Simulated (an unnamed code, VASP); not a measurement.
## TiS2 in VASP and in the unnamed code

```
Ti S
1.0
     3.47892    0.00000    0.00000
    -1.73946    3.01283    0.00000
     0.00000    0.00000    5.80670
Ti S
1 2
Direct
  0.00000 0.00000 0.00000
  0.66667 0.33333 0.75000
  0.33333 0.66667 0.25000
```

Change from the starting cell: volume scaled by 1.06.

Alike in both runs: task single point; functional LDA; k mesh 9 × 9 × 5; occupations fermi-dirac, width 0.05 eV; no spin polarisation.

```csv
,VASP,unnamed code
version,VASP 6.6.1,unnamed code
potentials or method,"VASP PAW LDA potentials, release 64 (Ti_sv, S), cutoff 500 eV","all-electron LAPW, scalar-relativistic"
```

|  | VASP | unnamed code | unnamed code less VASP |
| --- | --- | --- | --- |
| gap on the k mesh at the Fermi level (eV) | none | none | - |
| pressure (GPa) | -10.6 | -10.6 | -0.03 |
| traceless stress, the component that is largest in VASP (GPa) | 1.02 | 0.98 | -0.032 |
| rms of the force components (eV/Å) | 0.462 | 0.469 | +0.0072 |

LDA's correlation is that of Perdew and Zunger in VASP and of Perdew and Wang (1992) in the unnamed code. Atom by atom the forces differ by 0.007 eV/Å (rms over components). A gap of «none» marks a metal or a gap that the smearing closes. The unnamed code ran all-electron here, and VASP with PAW potentials.

How long it took:

|  | VASP | unnamed code |
| --- | --- | --- |
| wall time | not given | 6.6 s |
| run on | 1 core | 2 threads |
| processor | Intel Xeon 6975P-C | AMD EPYC 7R43 (Zen 3) |
| launch command | `mpirun -np 1 vasp_std > vasp.out` | `dft run input.yaml --threads 2 --pin off --max-ram 8192MiB --backend cpu --events-out ev --progress --plain --runs-dir out` |

Each time is that of a single run on a host shared with other jobs, which can slow it. A time includes anything else that the run computed. The unnamed code was a development build.
